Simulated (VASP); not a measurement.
A run of VASP 6.6.1:

File INCAR:

```
ALGO = Normal
EDIFF = 1E-6
ENCUT = 500
GGA = PS
GGA_COMPAT = F
ISIF = 2
ISMEAR = -1
LASPH = T
LCHARG = T
LELF = T
LREAL = F
LVHAR = T
LWAVE = F
NBANDS = 11
NELM = 120
PREC = Accurate
SIGMA = 0.15
```

The input KPOINTS:

```
k-points
0
Gamma
  20 20 20
```

The input POSCAR:

```
Pt
1.0
    0.0000000000      1.9609000050      1.9609000050
    1.9609000050      0.0000000000      1.9609000050
    1.9609000050      1.9609000050      0.0000000000
Pt
1
Direct
    0.0000000000      0.0000000000      0.0000000000
```

Potentials or basis: VASP PAW PBE potentials, release 64 (Pt).

Run with:

```console
$ cat potpaw_PBE.64/Pt/POTCAR > POTCAR
$ mpirun -np 1 vasp_std > vasp.out
```

Hardware: 1 thread of Intel Xeon 8481C, with other jobs on the host.

Problem. How long does it take, and how much memory?

Solution. It took 19 s on 1 thread of Intel Xeon 8481C (shared host), peak memory 0.16 GiB. Counts: scf iterations 11, k points 256.
